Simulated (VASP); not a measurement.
# CsPbCl3 (Pmmm) in VASP: single point with LDA

Aim: the single point of CsPbCl3 with LDA.

Program: VASP 6.6.1. These are calculated values, not measurements. Logs are shortened: lines on timing, memory, paths and dates and some standing lists are left out, and cuts for length are marked.

### Step 1. The cell of the first run

The structure is orthorhombic, space group Pmmm (No. 47). Conventional cell: a = 5.521 Å, b = 5.605 Å, c = 5.689 Å, α = 90.00°, β = 90.00°, γ = 90.00°. Cs (site symmetry mmm) has 12 Cl at 3.93 to 3.99 Å and 8 Pb at 4.85 Å within 5.2 Å. Within 3.6 Å of Pb (site symmetry mmm) lie 6 Cl at 2.76 to 2.84 Å. Within 3.7 Å of Cl (site symmetry mmm) lie 2 Pb at 2.84 Å. Within 3.6 Å of Cl (site symmetry mmm) lie 2 Pb at 2.76 Å. Cl (site symmetry mmm) has 2 Pb at 2.80 Å within 3.7 Å.

### Step 2. Single point, LDA (strain +0.0150 x Voigt [1, -1, 0, 0, 0, 0])

The input, INCAR:

```
ALGO = Normal
EDIFF = 1E-7
ENCUT = 520
GGA = CA
ISIF = 2
ISMEAR = 0
LASPH = T
LCHARG = T
LELF = T
LREAL = F
LVHAR = T
LWAVE = F
NBANDS = 30
NELM = 80
PREC = Accurate
SIGMA = 0.05
```

The input, KPOINTS:

```
k-points
0
Gamma
  6 6 6
```

The input, POSCAR:

```
CsPbCl3
1.0
    5.6890750000      0.0000000000      0.0000000000
    0.0000000000      5.5209250000      0.0000000000
    0.0000000000      0.0000000000      5.6050000000
Cs Pb Cl
1 1 3
Direct
    0.0000000000      0.0000000000      0.0000000000
    0.5000000000      0.5000000000      0.5000000000
    0.0000000000      0.5000000000      0.5000000000
    0.5000000000      0.0000000000      0.5000000000
    0.5000000000      0.5000000000      0.0000000000
```

Potentials or basis: VASP PAW LDA potentials, release 64 (Cs_sv, Pb_d, Cl).

Started as:

```console
$ cat potpaw_LDA.64/Cs_sv/POTCAR potpaw_LDA.64/Pb_d/POTCAR potpaw_LDA.64/Cl/POTCAR > POTCAR
$ mpirun -np 1 vasp_std > vasp.out
```

OUTCAR:

```text
EDIFF = 1E-7
   ENCUT = 520
   GGA = CA
   ISIF = 2
   ISMEAR = 0
   LASPH = T
   LREAL = F
   NELM = 80
   PREC = Accurate

 ion  position               nearest neighbor table
   1  0.000  0.000  0.000-
   2  0.500  0.500  0.500-   4 2.76   4 2.76   5 2.80   5 2.80   3 2.84   3 2.84
   3  0.000  0.500  0.500-   2 2.84   2 2.84
   4  0.500  0.000  0.500-   2 2.76   2 2.76
   5  0.500  0.500  0.000-   2 2.80   2 2.80

  LATTYP: Found a simple orthorhombic cell.
 ALAT       =     5.5209250000
 B/A-ratio  =     1.0152284264
 C/A-ratio  =     1.0304568528

  Lattice vectors:

 A1 = (   0.0000000000,   5.5209250000,   0.0000000000)
 A2 = (   0.0000000000,   0.0000000000,   5.6050000000)
 A3 = (   5.6890750000,   0.0000000000,   0.0000000000)

Analysis of symmetry for initial positions (statically):
=====================================================================
 Subroutine PRICEL returns:
 Original cell was already a primitive cell.

 Routine SETGRP: Setting up the symmetry group for a
 simple orthorhombic supercell.

 Subroutine GETGRP returns: Found  8 space group operations
 (whereof  8 operations were pure point group operations)
 out of a pool of  8 trial point group operations.

The static configuration has the point symmetry D_2h.

Analysis of symmetry for dynamics (positions and initial velocities):
=====================================================================
 Subroutine PRICEL returns:
 Original cell was already a primitive cell.

 Routine SETGRP: Setting up the symmetry group for a
 simple orthorhombic supercell.

 Subroutine GETGRP returns: Found  8 space group operations
 (whereof  8 operations were pure point group operations)
 out of a pool of  8 trial point group operations.

The dynamic configuration has the point symmetry D_2h.

 Subroutine INISYM returns: Found  8 space group operations
 (whereof  8 operations are pure point group operations),
 and found     1 'primitive' translations

----------------------------------------------------------------------------------------

                                     Primitive cell

  volume of cell :     176.0472

  direct lattice vectors                    reciprocal lattice vectors
     5.689075000  0.000000000  0.000000000     0.175775500  0.000000000  0.000000000
     0.000000000  5.520925000  0.000000000     0.000000000  0.181129068  0.000000000
     0.000000000  0.000000000  5.605000000     0.000000000  0.000000000  0.178412132

  length of vectors
     5.689075000  5.520925000  5.605000000     0.175775500  0.181129068  0.178412132

  position of ions in fractional coordinates (direct lattice)
     0.000000000  0.000000000  0.000000000
     0.500000000  0.500000000  0.500000000
     0.000000000  0.500000000  0.500000000
     0.500000000  0.000000000  0.500000000
     0.500000000  0.500000000  0.000000000

  ion indices of the primitive-cell ions
   primitive index   ion index
                 1           1
                 2           2
                 3           3
                 4           4
                 5           5

----------------------------------------------------------------------------------------

 KPOINTS: k-points

Automatic generation of k-mesh.
 Grid dimensions read from file:
 generate k-points for:    6    6    6

 Generating k-lattice:

  Cartesian coordinates                     Fractional coordinates (reciprocal lattice)
     0.029295917  0.000000000  0.000000000     0.166666667  0.000000000  0.000000000
     0.000000000  0.030188178  0.000000000     0.000000000  0.166666667  0.000000000
     0.000000000  0.000000000  0.029735355     0.000000000  0.000000000  0.166666667

  Length of vectors
     0.029295917  0.030188178  0.029735355

  Shift w.r.t. Gamma in fractional coordinates (k-lattice)
     0.000000000  0.000000000  0.000000000

 Subroutine IBZKPT returns following result:
 ===========================================

 Found     64 irreducible k-points:

 Following reciprocal coordinates:
            Coordinates               Weight
  0.000000  0.000000  0.000000      1.000000
  0.166667  0.000000  0.000000      2.000000
  0.333333  0.000000  0.000000      2.000000
  0.500000  0.000000  0.000000      1.000000
  0.000000  0.166667  0.000000      2.000000
  0.166667  0.166667  0.000000      4.000000
[... 16 lines left out ...]
  0.333333  0.166667  0.166667      8.000000
  0.500000  0.166667  0.166667      4.000000
 [... further k-points ...]
   k-points           NKPTS =     64   k-points in BZ     NKDIM =     64   number of bands    NBANDS=     30
   number of dos      NEDOS =    301   number of ions     NIONS =      5
   total plane-waves  NPLWV =  74088
   dimension x,y,z NGX =    42 NGY =   42 NGZ =   42
   dimension x,y,z NGXF=    84 NGYF=   84 NGZF=   84
   ions per type =               1   1   3
   NGX,Y,Z   is equivalent  to a cutoff of  12.27, 12.65, 12.46 a.u.
   NGXF,Y,Z  is equivalent  to a cutoff of  24.55, 25.29, 24.91 a.u.
 SYSTEM =  unknown system
   PREC   = accura    normal or accurate (medium, high low for compatibility)
   ISTART =      0    job   : 0-new  1-cont  2-samecut
   ICHARG =      2    charge: 1-file 2-atom 10-const
   ISPIN  =      1    spin polarized calculation?
   LNONCOLLINEAR =      F non collinear calculations
   LSORBIT =      F    spin-orbit coupling
   LASPH  =      T    aspherical Exc in radial PAW
   ENCUT  =  520.0 eV  38.22 Ry    6.18 a.u.  10.58 10.27 10.42*2*pi/ulx,y,z
   NELM   =     80;   NELMIN=  2; NELMDL= -5     # of ELM steps
   EDIFF  = 0.1E-06   stopping-criterion for ELM
   LREAL  =      F    real-space projection
   EDIFFG = 0.1E-05   stopping-criterion for IOM
   NSW    =      0    number of steps for IOM
   IBRION =     -1    ionic relax: 0-MD 1-quasi-New 2-CG
   NFREE  =      0    steps in history (QN), initial steepest desc. (CG)
   ISIF   =      2    stress and relaxation
   ISYM   =      2    0-nonsym 1-usesym 2-fastsym
   POTIM  = 0.5000    time-step for ionic-motion
   TEBEG  =    0.0;   TEEND  =   0.0 temperature during run
   PSTRESS=    0.0 pullay stress
   NELECT =      44.0000    total number of electrons
   NUPDOWN=      -1.0000    fix difference up-down
   EMIN   =  10.00;   EMAX   =-10.00  energy-range for DOS
   EFERMI =   0.00;   METHOD = LEGACY
   ISMEAR =     0;   SIGMA  =   0.05  broadening in eV -4-tet -1-fermi 0-gaus
   EFERMI_NEDOS =   21; number of points for ismear=-14 and -15
   IALGO  =     38    algorithm
   IMIX   =      4    mixing-type and parameters
     AMIX     =   0.40;   BMIX     =  1.00
     AMIX_MAG =   1.60;   BMIX_MAG =  1.00
  volume/ion in A,a.u.               =      35.21       237.61
  Fermi-wavevector in a.u.,A,eV,Ry     =   1.031215  1.948714 14.468503  1.063405
  Thomas-Fermi vector in A             =   2.165352
   LORBIT       =      0    0 simple, 1 ext, 2 COOP (PROOUT), +10 PAW based schemes
   GGA     = CA    functional components
   LHFCALC =     F    Hartree Fock is set to
   AEXX    =    0.0000 exact exchange contribution
   IVDW    =     0    specifies the selected vdW correction
   LEPSILON=     F    determine dielectric tensor
   LRPA    =     F    only Hartree local field effects (RPA)
 non-spin polarized calculation
 Gauss-broadening in eV      SIGMA  =   0.05
  energy-cutoff  :      520.00
  volume of cell :      176.05
 maximum number of plane-waves:      4772
   NGX = 21   NGY = 21   NGZ = 21

 number of electron      44.0000000 magnetization

 Free energy of the ion-electron system (eV)
  ---------------------------------------------------
  ext. energy  EPLUGINS =         0.00000000
  ---------------------------------------------------
  free energy    TOTEN  =       -19.38963371 eV

  energy without entropy =      -19.38963371  energy(sigma->0) =      -19.38963371

 E-fermi :   1.8860     XC(G=0):  -8.2822

 val. band max:        1.5866454160   @ k =   0.5000   0.5000   0.5000
 cond. band min:       3.1778726501   @ k =   0.5000   0.5000   0.5000
 fundamental gap:      1.5912272341
 Fermi energy:         1.8860031750

 k-point     1 :       0.0000    0.0000    0.0000
  band No.  band energies     occupation
      1     -19.6984      2.00000
      2     -15.2432      2.00000
      3     -15.1899      2.00000
      4     -14.9646      2.00000
      5     -14.9614      2.00000
      6     -14.9575      2.00000
[... 22 lines left out ...]
     29       7.3503      0.00000
     30       7.5890      0.00000

 k-point     2 :       0.1667    0.0000    0.0000
  band No.  band energies     occupation
      1     -19.6979      2.00000
      2     -15.2420      2.00000
      3     -15.1720      2.00000
      4     -14.9649      2.00000
      5     -14.9617      2.00000
      6     -14.9575      2.00000
[... 22 lines left out ...]
     29       6.7038      0.00000
     30       7.6147      0.00000

 k-point     3 :       0.3333    0.0000    0.0000
  band No.  band energies     occupation
      1     -19.6969      2.00000
      2     -15.2407      2.00000
      3     -15.1342      2.00000
      4     -14.9655      2.00000
      5     -14.9623      2.00000
      6     -14.9575      2.00000
[... 22 lines left out ...]
     29       6.9462      0.00000
     30       7.9086      0.00000

 k-point     4 :       0.5000    0.0000    0.0000
  band No.  band energies     occupation
      1     -19.6964      2.00000
      2     -15.2403      2.00000
      3     -15.1147      2.00000
      4     -14.9658      2.00000
      5     -14.9626      2.00000
      6     -14.9575      2.00000
[... 616 lines left out ...]
     29       7.2034      0.00000
     30       7.2355      0.00000

 k-point    23 :       0.3333    0.1667    0.1667
  band No.  band energies     occupation
      1     -19.6958      2.00000
      2     -15.1981      2.00000
      3     -15.1153      2.00000
      4     -14.9659      2.00000
      5     -14.9628      2.00000
      6     -14.9584      2.00000
[... 22 lines left out ...]
     29       7.3378      0.00000
     30       7.7354      0.00000

 k-point    24 :       0.5000    0.1667    0.1667
  band No.  band energies     occupation
      1     -19.6953      2.00000
      2     -15.1977      2.00000
      3     -15.0945      2.00000
      4     -14.9662      2.00000
      5     -14.9631      2.00000
      6     -14.9584      2.00000
[... 22 lines left out ...]
     29       7.4356      0.00000
     30       7.9528      0.00000

 [... further k-points ...]

------------------------ aborting loop because EDIFF is reached ----------------------------------------

  FORCE on cell =-STRESS in cart. coord.  units (eV):
  Direction    XX          YY          ZZ          XY          YZ          ZX
  --------------------------------------------------------------------------------------
  -------------------------------------------------------------------------------------
  Total       -2.0862777     -0.3959902     -1.3121364      0.0000000      0.0000000      0.0000000
  in kB      -18.9868784     -3.6038431    -11.9415426      0.0000000      0.0000000      0.0000000
  external PRESSURE =     -11.5107547 kB  Pullay stress =       0.0000000 kB

 VOLUME and BASIS-vectors are now :
 -----------------------------------------------------------------------------
  energy-cutoff  :      520.00
  volume of cell :      176.05
      direct lattice vectors                 reciprocal lattice vectors
     5.689075000  0.000000000  0.000000000     0.175775500  0.000000000  0.000000000
     0.000000000  5.520925000  0.000000000     0.000000000  0.181129068  0.000000000
     0.000000000  0.000000000  5.605000000     0.000000000  0.000000000  0.178412132

 POSITION                                       TOTAL-FORCE (eV/Angst)
 -----------------------------------------------------------------------------------
      0.00000      0.00000      0.00000         0.000000      0.000000      0.000000
      2.84454      2.76046      2.80250         0.000000      0.000000      0.000000
      0.00000      2.76046      2.80250         0.000000      0.000000      0.000000
      2.84454      0.00000      2.80250         0.000000      0.000000      0.000000
      2.84454      2.76046      0.00000         0.000000      0.000000      0.000000
 -----------------------------------------------------------------------------------
    total drift:                                0.000000     -0.000000     -0.000000

  FREE ENERGIE OF THE ION-ELECTRON SYSTEM (eV)
  ---------------------------------------------------
  free  energy   TOTEN  =       -19.3896337057 eV

  energy  without entropy=      -19.3896337057  energy(sigma->0) =      -19.38963371
```

It took 2.3 min on 1 thread of AMD EPYC 9R45 (Zen 5), shared host; peak memory 0.4 GiB.

What came out:

| Item | Value |
| --- | --- |
| Free energy | -19.3896 eV |
| Pressure | -1.2 GPa |
| Band gap on the k mesh | 1.59 eV |

Levels at points of the mesh, in eV from the valence-band top:
| k point | band 19 | band 20 | band 21 | band 22 | band 23 | band 24 | band 25 | band 26 |
| --- | --- | --- | --- | --- | --- | --- | --- | --- |
| (0.00, 0.00, 0.00) | -2.61 | -2.53 | -2.52 | -2.52 | 2.95 | 3.96 | 4.03 | 4.90 |
| (0.50, 0.00, 0.00) | -2.69 | -2.66 | -2.64 | -1.79 | 2.78 | 4.32 | 4.86 | 5.16 |
| (0.00, 0.50, 0.00) | -2.76 | -2.64 | -2.63 | -1.59 | 2.92 | 4.41 | 4.93 | 5.03 |
| (0.50, 0.50, 0.00) | -2.80 | -2.75 | -2.21 | -0.82 | 2.20 | 2.44 | 4.74 | 5.14 |
| (0.00, 0.00, 0.50) | -2.73 | -2.66 | -2.63 | -1.70 | 2.84 | 4.36 | 4.95 | 4.96 |
| (0.50, 0.00, 0.50) | -2.79 | -2.75 | -2.21 | -0.92 | 2.26 | 2.37 | 4.98 | 5.13 |
| (0.00, 0.50, 0.50) | -2.81 | -2.76 | -2.19 | -0.73 | 2.27 | 2.40 | 4.51 | 5.16 |
| (0.50, 0.50, 0.50) | -2.20 | -2.19 | -2.18 | 0.00 | 1.59 | 1.70 | 1.82 | 4.75 |

Caveat: the cell differs from its parent crystal (strain +0.0150 x Voigt [1, -1, 0, 0, 0, 0]); spin-orbit coupling is left out, which moves the levels of the heavy elements. A k mesh can miss the band edges.
